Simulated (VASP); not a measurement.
# InP (Fm-3m) in VASP: further runs

Runs on InP. Level: PBEsol. Tasks: vibrations by perturbation theory, elastic constants.

Program: VASP 6.6.1. These are calculated values, not measurements. Logs are shortened: lines on timing, memory, paths and dates and some standing lists are left out, and cuts for length are marked.

### 1 The cell of the first run

The structure is cubic, space group Fm-3m (No. 225). The conventional cell has a = 5.538 Å, b = 5.538 Å, c = 5.538 Å, α = 90.00°, β = 90.00°, γ = 90.00°. In (site symmetry m-3m) has 6 P at 2.77 Å within 3.6 Å. P (site symmetry m-3m) has 6 In at 2.77 Å within 3.6 Å.

### 2 Vibrations by perturbation theory, PBEsol

Contents of INCAR:

```
ALGO     = Normal         # electronic algorithm
EDIFF    = 1E-8           # SCF threshold, eV
ENCUT    = 520            # plane-wave cutoff, eV
GGA      = PS             # functional
IBRION   = 8              # ionic algorithm
ISIF     = 2              # what is computed and relaxed
ISMEAR   = -1             # smearing method
LASPH    = True           # aspherical terms in the spheres
LCHARG   = True           # write CHGCAR
LREAL    = False          # projectors in reciprocal space
LWAVE    = False          # write WAVECAR
NBANDS   = 16             # bands
NELM     = 80             # most SCF steps
NSW      = 1              # ionic steps
PREC     = Accurate       # precision mode
SIGMA    = 0.05           # smearing width, eV
```

Contents of KPOINTS:

```
k-points
0
Gamma
  6 6 6
```

Contents of POSCAR:

```
InP
1.0
    0.0000000000      2.7688340000      2.7688340000
    2.7688340000      0.0000000000      2.7688340000
    2.7688340000      2.7688340000      0.0000000000
In P
1 1
Direct
    0.0000000000      0.0000000000      0.0000000000
    0.5000000000      0.5000000000      0.5000000000
```

Potentials or basis: VASP PAW PBE potentials, release 64 (In_d, P).

The run is started by

```sh
cat potpaw_PBE.64/In_d/POTCAR potpaw_PBE.64/P/POTCAR > POTCAR
mpirun -np 1 vasp_std > vasp.out
```

OUTCAR:

```text
EDIFF = 1E-8
   ENCUT = 520
   GGA = PS
   IBRION = 8
   ISIF = 2
   ISMEAR = -1
   LASPH = True
   LREAL = False
   NELM = 80
   NSW = 1
   PREC = Accurate

 ion  position               nearest neighbor table
   1  0.000  0.000  0.000-   2 2.77   2 2.77   2 2.77   2 2.77   2 2.77   2 2.77
   2  0.500  0.500  0.500-   1 2.77   1 2.77   1 2.77   1 2.77   1 2.77   1 2.77

  LATTYP: Found a face centered cubic cell.
 ALAT       =     5.5376680000

  Lattice vectors:

 A1 = (   0.0000000000,   2.7688340000,   2.7688340000)
 A2 = (   2.7688340000,   0.0000000000,   2.7688340000)
 A3 = (   2.7688340000,   2.7688340000,   0.0000000000)

Analysis of symmetry for initial positions (statically):
=====================================================================
 Subroutine PRICEL returns:
 Original cell was already a primitive cell.

 Routine SETGRP: Setting up the symmetry group for a
 face centered cubic supercell.

 Subroutine GETGRP returns: Found 48 space group operations
 (whereof 48 operations were pure point group operations)
 out of a pool of 48 trial point group operations.

The static configuration has the point symmetry O_h .

Analysis of symmetry for dynamics (positions and initial velocities):
=====================================================================
 Subroutine PRICEL returns:
 Original cell was already a primitive cell.

 Routine SETGRP: Setting up the symmetry group for a
 face centered cubic supercell.

 Subroutine GETGRP returns: Found 48 space group operations
 (whereof 48 operations were pure point group operations)
 out of a pool of 48 trial point group operations.

The dynamic configuration has the point symmetry O_h .

 Subroutine INISYM returns: Found 48 space group operations
 (whereof 48 operations are pure point group operations),
 and found     1 'primitive' translations

----------------------------------------------------------------------------------------

                                     Primitive cell

  volume of cell :      42.4542

  direct lattice vectors                    reciprocal lattice vectors
     0.000000000  2.768834000  2.768834000    -0.180581429  0.180581429  0.180581429
     2.768834000  0.000000000  2.768834000     0.180581429 -0.180581429  0.180581429
     2.768834000  2.768834000  0.000000000     0.180581429  0.180581429 -0.180581429

  length of vectors
     3.915722595  3.915722595  3.915722595     0.312776210  0.312776210  0.312776210

  position of ions in fractional coordinates (direct lattice)
     0.000000000  0.000000000  0.000000000
     0.500000000  0.500000000  0.500000000

  ion indices of the primitive-cell ions
   primitive index   ion index
                 1           1
                 2           2

----------------------------------------------------------------------------------------

 KPOINTS: k-points

Automatic generation of k-mesh.
 Grid dimensions read from file:
 generate k-points for:    6    6    6

 Generating k-lattice:

  Cartesian coordinates                     Fractional coordinates (reciprocal lattice)
    -0.030096905  0.030096905  0.030096905     0.166666667  0.000000000  0.000000000
     0.030096905 -0.030096905  0.030096905     0.000000000  0.166666667  0.000000000
     0.030096905  0.030096905 -0.030096905     0.000000000  0.000000000  0.166666667

  Length of vectors
     0.052129368  0.052129368  0.052129368

  Shift w.r.t. Gamma in fractional coordinates (k-lattice)
     0.000000000  0.000000000  0.000000000

 Subroutine IBZKPT returns following result:
[... 62 lines left out ...]
  Fermi-wavevector in a.u.,A,eV,Ry     =   1.229869  2.324115 20.579860  1.512577
  Thomas-Fermi vector in A             =   2.364739
   LORBIT       =      0    0 simple, 1 ext, 2 COOP (PROOUT), +10 PAW based schemes
   GGA     = PS    functional components
   LHFCALC =     F    Hartree Fock is set to
   AEXX    =    0.0000 exact exchange contribution
   IVDW    =     0    specifies the selected vdW correction
   LEPSILON=     F    determine dielectric tensor
   LRPA    =     F    only Hartree local field effects (RPA)
 non-spin polarized calculation
  energy-cutoff  :      520.00
  volume of cell :       42.45
 maximum number of plane-waves:      1162
 NGX is ok and might be reduce to    30
   NGX = 15   NGY = 15   NGZ = 15

--------------------------------------- Ionic step        1  -------------------------------------------

 number of electron      18.0000009 magnetization

 Free energy of the ion-electron system (eV)
  ---------------------------------------------------
  ext. energy  EPLUGINS =         0.00000000
  ---------------------------------------------------
  free energy    TOTEN  =        -8.79737582 eV

  energy without entropy =       -8.78468583  energy(sigma->0) =       -8.79103082

 E-fermi :   6.9125     XC(G=0): -10.5518

 val. band max:        6.8995799374   @ k =   0.3333   0.0000   0.0000
 cond. band min:       7.0693024213   @ k =   0.5000   0.0000   0.0000
 fundamental gap:      0.1697224839
 Fermi energy:         6.9124985266

 k-point     1 :       0.0000    0.0000    0.0000
  band No.  band energies     occupation
      1      -7.1719      2.00000
      2      -7.1719      2.00000
      3      -7.1496      2.00000
      4      -7.1496      2.00000
      5      -7.1496      2.00000
      6      -5.1137      2.00000
[... 283 lines left out ...]
      5      -7.0334      2.00000
      6      -1.8689      2.00000
[... 8 lines left out ...]
     15      19.0941      0.00000
     16      20.3384      0.00000

------------------------ aborting loop because EDIFF is reached ----------------------------------------

  FORCE on cell =-STRESS in cart. coord.  units (eV):
  Direction    XX          YY          ZZ          XY          YZ          ZX
  --------------------------------------------------------------------------------------
  -------------------------------------------------------------------------------------
  Total       -0.8248663     -0.8248663     -0.8248663      0.0000000     -0.0000000      0.0000000
  in kB      -31.1295876    -31.1295876    -31.1295876      0.0000000     -0.0000000      0.0000000
  external PRESSURE =     -31.1295876 kB  Pullay stress =       0.0000000 kB

 VOLUME and BASIS-vectors are now :
 -----------------------------------------------------------------------------
  energy-cutoff  :      520.00
  volume of cell :       42.45
      direct lattice vectors                 reciprocal lattice vectors
     0.000000000  2.768834000  2.768834000    -0.180581429  0.180581429  0.180581429
     2.768834000  0.000000000  2.768834000     0.180581429 -0.180581429  0.180581429
     2.768834000  2.768834000  0.000000000     0.180581429  0.180581429 -0.180581429

 POSITION                                       TOTAL-FORCE (eV/Angst)
 -----------------------------------------------------------------------------------
      0.00000      0.00000      0.00000        -0.000000     -0.000000     -0.000000
      2.76883      2.76883      2.76883         0.000000      0.000000      0.000000
 -----------------------------------------------------------------------------------
    total drift:                               -0.000000      0.000000      0.000000

  FREE ENERGIE OF THE ION-ELECTRON SYSTEM (eV)
  ---------------------------------------------------
  free  energy   TOTEN  =        -8.7973758157 eV

  energy  without entropy=       -8.7846858307  energy(sigma->0) =       -8.79103082

[... ionic steps 2 to 3 ...]

--------------------------------------- Ionic step        4  -------------------------------------------

------------------------ aborting loop because EDIFF is reached ----------------------------------------

[... ionic steps 5 to 6 ...]

--------------------------------------- Ionic step        7  -------------------------------------------

 Free energy of the ion-electron system (eV)
  ---------------------------------------------------
  ---------------------------------------------------
  free energy    TOTEN  =        -0.04675931 eV

  energy without entropy =       -0.04675931

------------------------ aborting loop because EDIFF is reached ----------------------------------------

 INTERNAL STRAIN TENSOR  FOR ION    2  DIRECTION 1   (eV/Angst):
 -----------------------------------------------------------------------------
    -0.06844 -0.00000  0.00000
     0.00000  0.04157  0.00000
     0.00000  0.00000  0.04157

 INTERNAL STRAIN TENSOR FOR ION    2 for displacements in x,y,z  (eV/Angst):
          X           Y           Z          XY          YZ          ZX
  --------------------------------------------------------------------------------
  x     0.00000     0.00000     0.00000     0.00000     0.00000     0.00000
  y     0.00000     0.00000     0.00000     0.00000     0.00000     0.00000
  z     0.00000     0.00000     0.00000     0.00000     0.00000     0.00000

 SECOND DERIVATIVES (NOT SYMMETRIZED)
 ------------------------------------
               1X          1Y          1Z          2X          2Y          2Z
  1X    -2.368619    0.000000    0.000000    2.368619    0.000000    0.000000
  1Y     0.000000   -2.368619    0.000000    0.000000    2.368619    0.000000
  1Z     0.000000    0.000000   -2.368619    0.000000    0.000000    2.368619
  2X     2.351444    0.000000    0.000000   -2.351444    0.000000    0.000000
  2Y     0.000000    2.351444    0.000000    0.000000   -2.351444    0.000000
  2Z     0.000000    0.000000    2.351444    0.000000    0.000000   -2.351444

 Eigenvectors and eigenvalues of the dynamical matrix
 ----------------------------------------------------

   1 f  =    4.857554 THz    30.520912 2PiTHz  162.030560 cm-1    20.089220 meV
             X         Y         Z           dx          dy          dz
      0.000000  0.000000  0.000000    -0.462247    0.000000    0.000000
      2.768834  2.768834  2.768834     0.886751    0.000000    0.000000
[... 21 lines left out ...]
   6 f/i=    0.007245 THz     0.045523 2PiTHz    0.241673 cm-1     0.029964 meV
             X         Y         Z           dx          dy          dz
      0.000000  0.000000  0.000000     0.000000    0.000000    0.886751
      2.768834  2.768834  2.768834     0.000000    0.000000    0.462247

--------------------------------------------------------------------------------------------------------

 ELASTIC MODULI CONTR FROM IONIC RELAXATION (kBar)
 Direction    XX          YY          ZZ          XY          YZ          ZX
 --------------------------------------------------------------------------------
 XX           0.0000      0.0000      0.0000      0.0000      0.0000      0.0000
 YY           0.0000      0.0000      0.0000      0.0000      0.0000      0.0000
 ZZ           0.0000      0.0000      0.0000      0.0000      0.0000      0.0000
 XY           0.0000      0.0000      0.0000      0.0000      0.0000      0.0000
 YZ           0.0000      0.0000      0.0000      0.0000      0.0000      0.0000
 ZX           0.0000      0.0000      0.0000      0.0000      0.0000      0.0000
 --------------------------------------------------------------------------------
```

It took 69 s on 1 thread of AMD EPYC 9R45 (Zen 5), shared host; peak memory 0.18 GiB.

What came out:

```yaml
Highest_phonon_frequency_at_Γ_LO-TO_splitting_left_out: 162 cm⁻¹
```

Phonon frequencies in cm⁻¹ (negative: imaginary):
| q point | frequencies |
| --- | --- |
| (0.000, 0.000, 0.000) | 0 0 0 162 162 162 |

Caveat: the cell wasn't relaxed at this level first, which shifts response properties; the PAW data sets were made with another functional, which shifts forces and pressure a little; spin-orbit coupling is left out, which moves the levels of the heavy elements.

### 3 Elastic constants, PBEsol

Contents of INCAR:

```
SYSTEM = InP
PREC = Accurate
ENCUT = 600
EDIFF = 1E-8
ISMEAR = -1
SIGMA = 0.05
LREAL = .FALSE.
LASPH = .TRUE.
NELM = 100
ALGO = Normal
ISIF = 3
LWAVE = .FALSE.
LCHARG = .FALSE.
GGA = PS
NBANDS = 16
IBRION = 6
NFREE = 2
POTIM = 0.015
NSW = 1
```

Contents of KPOINTS:

```
regular mesh
0
G
  6 6 6
  0 0 0
```

POSCAR is that of step 2.

Potentials or basis: VASP PAW PBE potentials, release 64 (In_d, P).

The run is started by

```sh
cat potpaw_PBE.64/In_d/POTCAR potpaw_PBE.64/P/POTCAR > POTCAR
mpirun -np 1 vasp_std > vasp.out
```

It took 4.5 min on 1 thread of AMD EPYC 9R45 (Zen 5), shared host; peak memory 0.22 GiB.

It converged, with:

* Elastic constants C11, C12, C44: 144, 33, 11 GPa
* Voigt bulk modulus: 70 GPa
* Highest phonon frequency at Γ, LO-TO splitting left out: 162 cm⁻¹

Phonon frequencies in cm⁻¹ (negative: imaginary):
```tsv
q point	frequencies
(0.000, 0.000, 0.000)	0 0 0 162 162 162
```

Elastic tensor in Voigt notation (GPa, in the Cartesian axes of the cell as first typed):
```
144  33  33   0   0   0
 33 144  33   0   0   0
 33  33 144   0   0   0
  0   0   0  11   0   0
  0   0   0   0  11   0
  0   0   0   0   0  11
```

Clamped-ion elastic tensor (GPa):
```
144  33  33   0   0   0
 33 144  33   0   0   0
 33  33 144   0   0   0
  0   0   0  11   0   0
  0   0   0   0  11   0
  0   0   0   0   0  11
```

Note on the elastic constants: the cell is under a tension of 3.1 GPa (a pressure of −3.1 GPa), the mean of the first three numbers on the first "in kB" line of OUTCAR. That line isn't among those quoted here. With IBRION = 6, VASP's tables follow a convention in which the nine constants of the upper-left block (C11, C12, …, C33) lack the cell's pressure, while stability, moduli and sound speeds follow from the slopes of stress against strain, which include it. So 3.1 GPa was taken from those nine, and the others, such as C44, are unchanged. That makes C11 144 GPa in place of 148, and the Voigt bulk modulus 70 GPa in place of 74.

Caveat: the cell is under stress, which shifts elastic constants; the PAW data sets were made with another functional, which shifts forces and pressure a little; spin-orbit coupling is left out, which moves the levels of the heavy elements.
